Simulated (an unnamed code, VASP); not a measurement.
# Two plane-wave programs on MgSn6N

```
Mg Sn N
1.0
     7.05109    0.00000    0.00000
    -3.52554    6.10642    0.00000
     0.00000    0.00000    4.80901
Mg Sn N
1 6 1
Direct
  0.33333 0.66667 0.50000
  0.96166 0.66997 0.76667
  0.33003 0.29169 0.76667
  0.96166 0.29169 0.23333
  0.70831 0.66997 0.23333
  0.33003 0.03834 0.23333
  0.70831 0.03834 0.76667
  0.00000 0.00000 0.00000
```

Alike in both runs: functional PBE; k mesh 6 × 6 × 6; occupations gaussian, width 0.1 eV; no spin polarisation.

The unnamed code relaxed the structure, and its values are those at the end. VASP's run is a single point on that final structure, the one shown.

```csv
,VASP,unnamed code
version,VASP 6.6.1,unnamed code
potentials or method,"VASP PAW PBE potentials, release 64 (Mg, Sn_d, N)","scalar-relativistic, plane waves, PAW"
plane-wave cutoff (eV),520,420
valence electrons in the cell,91,99
```

|  | VASP | unnamed code | unnamed code less VASP |
| --- | --- | --- | --- |
| gap on the k mesh at the Fermi level (eV) | none | none | - |
| pressure (GPa) | 0.0 | 0.0 | +0.06 |
| rms of the force components (eV/Å) | 0.004 | 0.002 | -0.0014 |

A gap of «none» marks a metal or a gap that the smearing closes. With one functional, cell and mesh, what is left measures potentials, basis and numerics. VASP's potentials hold 91 valence electrons a cell and the unnamed code's 99, so a difference there can come from the potentials and not from the codes.

How long it took:

|  | unnamed code | VASP |
| --- | --- | --- |
| wall time | 7.4 min | not given |
| run on | 1 thread | 1 core |
| processor | Arm Neoverse V1 | AMD EPYC 9R45 (Zen 5) |
| launch command | `dft run input.yaml --threads 1 --pin off --max-ram 2560MiB --backend cpu --events-out ev --progress --plain --runs-dir out` | `mpirun -np 1 vasp_std > vasp.out` |

Each time is that of a single run on a host shared with other jobs, which can slow it. The unnamed code's time covers its whole relaxation, of 10 steps. The unnamed code was a development build.
